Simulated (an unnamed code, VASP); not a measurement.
# BN in VASP and in the unnamed code

```xyz
4
Lattice="2.5360 0.0000 0.0000 -1.2680 2.1962 0.0000 0.0000 0.0000 4.1990" Properties=species:S:1:pos:R:3 pbc="T T T"
B     1.2680    0.7321    0.0000
B     0.0000    1.4642    2.0995
N     1.2680    0.7321    1.5746
N     0.0000    1.4642    3.6741
```

Alike in both runs: task relaxation of cell and atoms; functional r2SCAN; k mesh 12 × 12 × 6; occupations fermi-dirac, width 0.02 eV; no spin polarisation.

|  | VASP | unnamed code |
| --- | --- | --- |
| version | VASP 6.6.1 | unnamed code |
| potentials or method | VASP PAW PBE potentials, release 64 (B, N) | PAW plane waves |
| plane-wave cutoff (eV) | 600 | 500 |
| valence electrons in the cell | 16 | 16 |

|  | VASP | unnamed code | unnamed code less VASP |
| --- | --- | --- | --- |
| gap on the k mesh at the Fermi level, each at its own relaxed structure (eV) | 5.72 | 5.75 | +0.027 |
| relaxed volume (Å³/atom) | 5.91 | 5.89 | -0.022 |
| relaxed length of the cell vector where the two differ most in proportion (Å) | 2.547 | 2.543 | -0.0031 |

VASP's potentials were made for PBE, not for r2SCAN.

How long it took:

- unnamed code: 13 s of wall time on 2 threads of an Arm Neoverse V2, started by `dft run input.yaml --threads 2 --pin off --max-ram 5632MiB --backend cpu --events-out ev --progress --plain --runs-dir out`.

Each time is that of a single run on a shared host, so it is rough. The unnamed code's time covers its whole relaxation, of 5 steps. The unnamed code was a development build.
